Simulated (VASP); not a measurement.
# HfTe3 (P2_1/m) in VASP: further runs

The runs below take HfTe3 through single point, with LDA.

All numbers are computed with VASP 6.6.1; they aren't measurements. Logs are shortened: lines on timing, memory, paths and dates and some standing lists are left out, and cuts for length are marked.

### Step 1. The cell of the first run

It takes space group P2_1/m (No. 11, monoclinic). Conventional cell: a = 5.947 Å, b = 3.985 Å, c = 10.419 Å, α = 90.00°, β = 97.83°, γ = 90.00°. Hf (site symmetry m) has 8 Te at 2.93 to 3.19 Å and 2 Hf at 3.98 Å within 4.0 Å. Te (site symmetry m) has 2 Te at 2.77 to 3.18 Å and 2 Hf at 2.95 Å within 3.6 Å. Te (site symmetry m) has 4 Hf at 2.93 to 3.19 Å and 12 Te at 3.71 to 4.12 Å within 4.2 Å. Te (site symmetry m) has 2 Te at 2.77 to 3.18 Å and 2 Hf at 2.97 Å within 3.6 Å.

### Step 2. Single point, LDA

The input, INCAR:

```
PREC     = Accurate       # precision mode
ENCUT    = 500            # plane-wave cutoff, eV
EDIFF    = 1E-6           # SCF threshold, eV
ISMEAR   = 0              # smearing method
SIGMA    = 0.1            # smearing width, eV
LREAL    = F              # projectors in reciprocal space
LASPH    = T              # aspherical terms in the spheres
NELM     = 120            # most SCF steps
ALGO     = Normal         # electronic algorithm
ISIF     = 2              # what is computed and relaxed
LWAVE    = F              # write WAVECAR
LCHARG   = T              # write CHGCAR
LELF     = T              # ELF
LVHAR    = T            
NBANDS   = 38             # bands
GGA_COMPAT= F
```

The input, KPOINTS:

```
Automatic mesh
0
Gamma
  4 4 2
```

The input, POSCAR:

```
HfTe3
1.0
    5.9467529013      0.0000000000      0.0000000000
    0.0000000000      3.9845076400      0.0000000000
   -1.4191061618      0.0000000000     10.3215976406
Hf Te
2 6
Direct
    0.2872549200      0.7500000000      0.1590253700
    0.7127450800      0.2500000000      0.8409746300
    0.4386488800      0.7500000000      0.6799736000
    0.5613511200      0.2500000000      0.3200264000
    0.7626237900      0.7500000000      0.0495296300
    0.2373762100      0.2500000000      0.9504703700
    0.9023559000      0.7500000000      0.6733292700
    0.0976441000      0.2500000000      0.3266707300
```

Potentials or basis: VASP PAW LDA potentials, release 64 (Hf_pv, Te).

Launch:

```
> cat potpaw_LDA.64/Hf_pv/POTCAR potpaw_LDA.64/Te/POTCAR > POTCAR
> mpirun -np 1 vasp_std > vasp.out
```

OUTCAR:

```text
PREC = Accurate
   ENCUT = 500
   EDIFF = 1E-6
   ISMEAR = 0
   LREAL = F
   LASPH = T
   NELM = 120
   ISIF = 2

 ion  position               nearest neighbor table
   1  0.287  0.750  0.159-   6 2.93   6 2.93   4 2.95   4 2.95   8 2.97   8 2.97   5 3.17   5 3.19

   2  0.713  0.250  0.841-   5 2.93   5 2.93   3 2.95   3 2.95   7 2.97   7 2.97   6 3.17   6 3.19

   3  0.439  0.750  0.680-   7 2.77   2 2.95   2 2.95   7 3.18
   4  0.561  0.250  0.320-   8 2.77   1 2.95   1 2.95   8 3.18
   5  0.763  0.750  0.050-   2 2.93   2 2.93   1 3.17   1 3.19
   6  0.237  0.250  0.950-   1 2.93   1 2.93   2 3.17   2 3.19
   7  0.902  0.750  0.673-   3 2.77   2 2.97   2 2.97   3 3.18
   8  0.098  0.250  0.327-   4 2.77   1 2.97   1 2.97   4 3.18

  LATTYP: Found a simple monoclinic cell.
 ALAT       =     5.9467529013
 B/A-ratio  =     0.6700308061
 C/A-ratio  =     1.7519975751
 COS(beta)  =    -0.1362076474

  Lattice vectors:

 A1 = (   5.9467529013,   0.0000000000,   0.0000000000)
 A2 = (   0.0000000000,   3.9845076400,   0.0000000000)
 A3 = (  -1.4191061618,   0.0000000000,  10.3215976406)

Analysis of symmetry for initial positions (statically):
=====================================================================
 Subroutine PRICEL returns:
 Original cell was already a primitive cell.

 Routine SETGRP: Setting up the symmetry group for a
 simple monoclinic supercell.

 Subroutine GETGRP returns: Found  4 space group operations
 (whereof  2 operations were pure point group operations)
 out of a pool of  4 trial point group operations.

The static configuration has the point symmetry S_2 .
 The point group associated with its full space group is C_2h.

Analysis of symmetry for dynamics (positions and initial velocities):
=====================================================================
 Subroutine PRICEL returns:
 Original cell was already a primitive cell.

 Routine SETGRP: Setting up the symmetry group for a
 simple monoclinic supercell.

 Subroutine GETGRP returns: Found  4 space group operations
 (whereof  2 operations were pure point group operations)
 out of a pool of  4 trial point group operations.

The dynamic configuration has the point symmetry S_2 .
 The point group associated with its full space group is C_2h.

 Subroutine INISYM returns: Found  4 space group operations
 (whereof  2 operations are pure point group operations),
 and found     1 'primitive' translations

----------------------------------------------------------------------------------------

                                     Primitive cell

  volume of cell :     244.5690

  direct lattice vectors                    reciprocal lattice vectors
     5.946752901  0.000000000  0.000000000     0.168158996  0.000000000  0.023120013
     0.000000000  3.984507640  0.000000000     0.000000000  0.250972037  0.000000000
    -1.419106162  0.000000000 10.321597641     0.000000000  0.000000000  0.096884226

  length of vectors
     5.946752901  3.984507640 10.418696663     0.169740929  0.250972037  0.096884226

  position of ions in fractional coordinates (direct lattice)
     0.287254920  0.750000000  0.159025370
     0.712745080  0.250000000  0.840974630
     0.438648880  0.750000000  0.679973600
     0.561351120  0.250000000  0.320026400
     0.762623790  0.750000000  0.049529630
     0.237376210  0.250000000  0.950470370
     0.902355900  0.750000000  0.673329270
     0.097644100  0.250000000  0.326670730

  ion indices of the primitive-cell ions
   primitive index   ion index
                 1           1
                 2           2
                 3           3
                 4           4
                 5           5
                 6           6
                 7           7
                 8           8

----------------------------------------------------------------------------------------

 KPOINTS: Automatic mesh

Automatic generation of k-mesh.
 Grid dimensions read from file:
 generate k-points for:    4    4    2

 Generating k-lattice:

  Cartesian coordinates                     Fractional coordinates (reciprocal lattice)
     0.042039749  0.000000000  0.005780003     0.250000000  0.000000000 -0.000000000
     0.000000000  0.062743009  0.000000000     0.000000000  0.250000000  0.000000000
     0.000000000  0.000000000  0.048442113     0.000000000  0.000000000  0.500000000

  Length of vectors
     0.042435232  0.062743009  0.048442113

  Shift w.r.t. Gamma in fractional coordinates (k-lattice)
     0.000000000  0.000000000  0.000000000

 Subroutine IBZKPT returns following result:
 ===========================================

 Found     18 irreducible k-points:

 Following reciprocal coordinates:
            Coordinates               Weight
  0.000000  0.000000  0.000000      1.000000
  0.250000  0.000000  0.000000      2.000000
  0.500000  0.000000  0.000000      1.000000
  0.000000  0.250000  0.000000      2.000000
  0.250000  0.250000  0.000000      4.000000
  0.500000  0.250000  0.000000      2.000000
[... 10 lines left out ...]
  0.250000  0.500000  0.500000      2.000000
  0.500000  0.500000  0.500000      1.000000
   k-points           NKPTS =     18   k-points in BZ     NKDIM =     18   number of bands    NBANDS=     38
   number of dos      NEDOS =    301   number of ions     NIONS =      8
   total plane-waves  NPLWV = 115200
   dimension x,y,z NGX =    48 NGY =   30 NGZ =   80
   dimension x,y,z NGXF=    96 NGYF=   60 NGZF=  160
   ions per type =               2   6
   NGX,Y,Z   is equivalent  to a cutoff of  13.42, 12.52, 12.77 a.u.
   NGXF,Y,Z  is equivalent  to a cutoff of  26.84, 25.03, 25.53 a.u.
 SYSTEM =  unknown system
   PREC   = accura    normal or accurate (medium, high low for compatibility)
   ISTART =      0    job   : 0-new  1-cont  2-samecut
   ICHARG =      2    charge: 1-file 2-atom 10-const
   ISPIN  =      1    spin polarized calculation?
   LNONCOLLINEAR =      F non collinear calculations
   LSORBIT =      F    spin-orbit coupling
   LASPH  =      T    aspherical Exc in radial PAW
   ENCUT  =  500.0 eV  36.75 Ry    6.06 a.u.  10.84  7.26 19.00*2*pi/ulx,y,z
   NELM   =    120;   NELMIN=  2; NELMDL= -5     # of ELM steps
   EDIFF  = 0.1E-05   stopping-criterion for ELM
   LREAL  =      F    real-space projection
   EDIFFG = 0.1E-04   stopping-criterion for IOM
   NSW    =      0    number of steps for IOM
   IBRION =     -1    ionic relax: 0-MD 1-quasi-New 2-CG
   NFREE  =      0    steps in history (QN), initial steepest desc. (CG)
   ISIF   =      2    stress and relaxation
   ISYM   =      2    0-nonsym 1-usesym 2-fastsym
   POTIM  = 0.5000    time-step for ionic-motion
   TEBEG  =    0.0;   TEEND  =   0.0 temperature during run
   PSTRESS=    0.0 pullay stress
   NELECT =      56.0000    total number of electrons
   NUPDOWN=      -1.0000    fix difference up-down
   EMIN   =  10.00;   EMAX   =-10.00  energy-range for DOS
   EFERMI =   0.00;   METHOD = LEGACY
   ISMEAR =     0;   SIGMA  =   0.10  broadening in eV -4-tet -1-fermi 0-gaus
   EFERMI_NEDOS =   21; number of points for ismear=-14 and -15
   IALGO  =     38    algorithm
   IMIX   =      4    mixing-type and parameters
     AMIX     =   0.40;   BMIX     =  1.00
     AMIX_MAG =   1.60;   BMIX_MAG =  1.00
  volume/ion in A,a.u.               =      30.57       206.30
  Fermi-wavevector in a.u.,A,eV,Ry     =   1.001545  1.892645 13.647893  1.003092
  Thomas-Fermi vector in A             =   2.133974
   LORBIT       =      0    0 simple, 1 ext, 2 COOP (PROOUT), +10 PAW based schemes
   GGA     = CA    functional components
   LHFCALC =     F    Hartree Fock is set to
   AEXX    =    0.0000 exact exchange contribution
   IVDW    =     0    specifies the selected vdW correction
   LEPSILON=     F    determine dielectric tensor
   LRPA    =     F    only Hartree local field effects (RPA)
 non-spin polarized calculation
 Gauss-broadening in eV      SIGMA  =   0.10
  energy-cutoff  :      500.00
  volume of cell :      244.57
 maximum number of plane-waves:      6226
 NGX is ok and might be reduce to    48
   NGX = 21   NGY = 15   NGZ = 37

 number of electron      55.9999998 magnetization

 Free energy of the ion-electron system (eV)
  ---------------------------------------------------
  ext. energy  EPLUGINS =         0.00000000
  ---------------------------------------------------
  free energy    TOTEN  =       -48.98703281 eV

  energy without entropy =      -48.95866336  energy(sigma->0) =      -48.97284808

 E-fermi :   5.4466     XC(G=0):  -9.7056

 val. band max:        5.4461509689   @ k =   0.5000   0.5000   0.0000
 cond. band min:       5.4515724345   @ k =   0.5000   0.2500   0.5000
 fundamental gap:      0.0054214656
 Fermi energy:         5.4465682586

 k-point     1 :       0.0000    0.0000    0.0000
  band No.  band energies     occupation
      1     -25.7097      2.00000
      2     -25.7047      2.00000
      3     -25.6522      2.00000
      4     -25.6511      2.00000
      5     -25.6012      2.00000
      6     -25.5982      2.00000
[... 30 lines left out ...]
     37       8.8722      0.00000
     38       8.8783      0.00000

 k-point     2 :       0.2500    0.0000    0.0000
  band No.  band energies     occupation
      1     -25.7090      2.00000
      2     -25.7054      2.00000
      3     -25.6520      2.00000
      4     -25.6513      2.00000
      5     -25.6009      2.00000
      6     -25.5988      2.00000
[... 30 lines left out ...]
     37       8.7713      0.00000
     38       8.8162      0.00000
[... 613 lines left out ...]
     37       8.8021      0.00000
     38       8.8021      0.00000

 k-point    18 :       0.5000    0.5000    0.5000
  band No.  band energies     occupation
      1     -25.7007      2.00000
      2     -25.7007      2.00000
      3     -25.6981      2.00000
      4     -25.6981      2.00000
      5     -25.5949      2.00000
      6     -25.5949      2.00000
[... 30 lines left out ...]
     37       8.9552      0.00000
     38       8.9552      0.00000

------------------------ aborting loop because EDIFF is reached ----------------------------------------

  FORCE on cell =-STRESS in cart. coord.  units (eV):
  Direction    XX          YY          ZZ          XY          YZ          ZX
  --------------------------------------------------------------------------------------
  -------------------------------------------------------------------------------------
  Total       -3.5958492     -7.4014789     -5.6229387      0.0000000      0.0000000      0.1231316
  in kB      -23.5564896    -48.4872561    -36.8359985      0.0000000      0.0000000      0.8066378
  external PRESSURE =     -36.2932481 kB  Pullay stress =       0.0000000 kB

 VOLUME and BASIS-vectors are now :
 -----------------------------------------------------------------------------
  energy-cutoff  :      500.00
  volume of cell :      244.57
      direct lattice vectors                 reciprocal lattice vectors
     5.946752901  0.000000000  0.000000000     0.168158996  0.000000000  0.023120013
     0.000000000  3.984507640  0.000000000     0.000000000  0.250972037  0.000000000
    -1.419106162  0.000000000 10.321597641     0.000000000  0.000000000  0.096884226

 POSITION                                       TOTAL-FORCE (eV/Angst)
 -----------------------------------------------------------------------------------
      1.48256      2.98838      1.64140        -0.020565     -0.000000      0.496380
      3.04509      0.99613      8.68020         0.020565      0.000000     -0.496380
      1.64358      2.98838      7.01841        -0.388077     -0.000000      0.323995
      2.88406      0.99613      3.30318         0.388077     -0.000000     -0.323995
      4.46485      2.98838      0.51122         0.009361     -0.000000      0.181591
      0.06280      0.99613      9.81037        -0.009361     -0.000000     -0.181591
      4.41056      2.98838      6.94983         0.391652     -0.000000      0.389703
      0.11708      0.99613      3.37176        -0.391652     -0.000000     -0.389703
 -----------------------------------------------------------------------------------
    total drift:                                0.000000     -0.000000      0.000000

  FREE ENERGIE OF THE ION-ELECTRON SYSTEM (eV)
  ---------------------------------------------------
  free  energy   TOTEN  =       -48.9870328056 eV

  energy  without entropy=      -48.9586633611  energy(sigma->0) =      -48.97284808
```

Wall time 3 min (1 thread of Oxide Virtual Turin-like, shared host); peak memory 0.3 GiB.

Results:

| Quantity | Value |
| --- | --- |
| Free energy | -48.9870 eV |
| Pressure | -3.6 GPa |
| Largest force | 0.553 eV/Å |
| Band gap on the k mesh | zero (bands 28 and 29 overlap by 0.28 eV) |

Forces on the atoms (eV/Å):
```
Hf  -0.021  0.000  0.496
Hf   0.021  0.000 -0.496
Te  -0.388  0.000  0.324
Te   0.388  0.000 -0.324
Te   0.009  0.000  0.182
Te  -0.009  0.000 -0.182
Te   0.392  0.000  0.390
Te  -0.392  0.000 -0.390
```

Levels at points of the mesh, in eV from the Fermi level:
```tsv
k point	band 25	band 26	band 27	band 28	band 29	band 30	band 31	band 32
(0.00, 0.00, 0.00)	-0.42	-0.32	0.10	0.24	0.47	0.81	2.01	2.26
(0.50, 0.00, 0.00)	-1.11	-0.94	-0.21	-0.12	0.15	0.23	0.85	0.93
(0.00, 0.50, 0.00)	-1.90	-1.90	-1.04	-1.04	1.90	1.90	2.30	2.30
(0.50, 0.50, 0.00)	-1.51	-1.51	-1.38	-1.38	0.00	0.00	1.95	1.95
(0.00, 0.00, 0.50)	-0.42	-0.33	0.04	0.14	0.14	0.99	2.22	2.30
(0.50, 0.00, 0.50)	-1.24	-1.08	-0.25	-0.24	-0.01	0.02	0.85	0.93
(0.00, 0.50, 0.50)	-1.98	-1.98	-1.04	-1.04	1.90	1.90	2.37	2.37
(0.50, 0.50, 0.50)	-1.51	-1.51	-1.21	-1.21	0.01	0.01	2.05	2.05
```

Caveat: the k points lie up to 0.39 Å⁻¹ apart; spin-orbit coupling is left out, which moves the levels of the heavy elements.

### Step 3. Single point, LDA

This run uses another cell than the first one, of 27.12 Å³/atom.

The input, INCAR:

```
SYSTEM = HfTe3
PREC = Accurate
ENCUT = 500
EDIFF = 1E-6
ISMEAR = 0
SIGMA = 0.1
LREAL = .FALSE.
LASPH = .TRUE.
NELM = 120
ALGO = Normal
ISIF = 2
LWAVE = .FALSE.
LCHARG = .FALSE.
NBANDS = 38
GGA_COMPAT = .FALSE.
```

The input, KPOINTS:

```
Automatic mesh
0
G
  6 10 4
  0 0 0
```

The input, POSCAR:

```
HfTe3
1.0
    5.8147192021      0.0000000000      0.0202981355
    0.0000000000      3.7973488005      0.0000000000
   -1.3523673834      0.0000000000      9.8228297131
Hf Te
2 6
Direct
    0.2883931013      0.7500000000      0.1692144996
    0.7116068987      0.2500000000      0.8307855004
    0.4264700950      0.7500000000      0.6655632903
    0.5735299050      0.2500000000      0.3344367097
    0.7635273525      0.7500000000      0.0545241500
    0.2364726475      0.2500000000      0.9454758500
    0.9158620322      0.7500000000      0.6604399834
    0.0841379678      0.2500000000      0.3395600166
```

Potentials or basis: VASP PAW LDA potentials, release 64 (Hf_pv, Te).

Launch:

```
> cat potpaw_LDA.64/Hf_pv/POTCAR potpaw_LDA.64/Te/POTCAR > POTCAR
> mpirun -np 1 vasp_std > vasp.out
```

Wall time 11 min (1 thread of Oxide Virtual Turin-like, shared host); peak memory 0.56 GiB.

Results (log left out):

```yaml
Free_energy: -49.4629 eV
Pressure: 0.0 GPa
Largest_force: 0.013 eV/Å
Band_gap_on_the_k_mesh: zero (bands 28 and 29 overlap by 1.15 eV)
```

Forces in eV/Å, atoms in the order of the input:
```
Hf   0.001  0.000  0.004
Hf  -0.001  0.000 -0.004
Te  -0.009  0.000 -0.002
Te   0.009  0.000  0.002
Te   0.000  0.000  0.013
Te   0.000  0.000 -0.013
Te   0.009  0.000 -0.006
Te  -0.009  0.000  0.006
```

Stress tensor (GPa, compression positive):
```
 0.12  0.00  0.00
 0.00  0.02  0.00
 0.00  0.00 -0.02
```

Levels at points of the mesh, in eV from the Fermi level:
```tsv
k point	band 24	band 25	band 26	band 27	band 28	band 29	band 30	band 31	band 32	band 33
(0.00, 0.00, 0.00)	-0.54	-0.23	-0.12	0.19	0.75	0.84	0.88	2.26	2.56	2.70
(0.50, 0.00, 0.00)	-1.20	-1.16	-0.98	0.13	0.23	0.26	0.28	0.98	1.10	1.86
(0.00, 0.50, 0.00)	-2.59	-1.63	-1.63	-1.18	-1.18	1.86	1.86	2.74	2.74	3.11
(0.50, 0.50, 0.00)	-1.74	-1.54	-1.54	-0.95	-0.95	-0.40	-0.40	2.09	2.09	2.63
(0.00, 0.00, 0.50)	-0.65	-0.20	-0.14	0.00	0.19	0.63	1.23	2.45	2.56	2.68
(0.50, 0.00, 0.50)	-1.31	-1.00	-0.96	-0.24	-0.04	0.03	0.07	0.97	1.08	2.07
(0.00, 0.50, 0.50)	-2.40	-1.87	-1.87	-1.17	-1.17	1.93	1.93	2.83	2.83	3.11
(0.50, 0.50, 0.50)	-1.72	-1.59	-1.59	-0.79	-0.79	-0.34	-0.34	2.24	2.24	2.79
```

Caveat: spin-orbit coupling is left out, which moves the levels of the heavy elements.
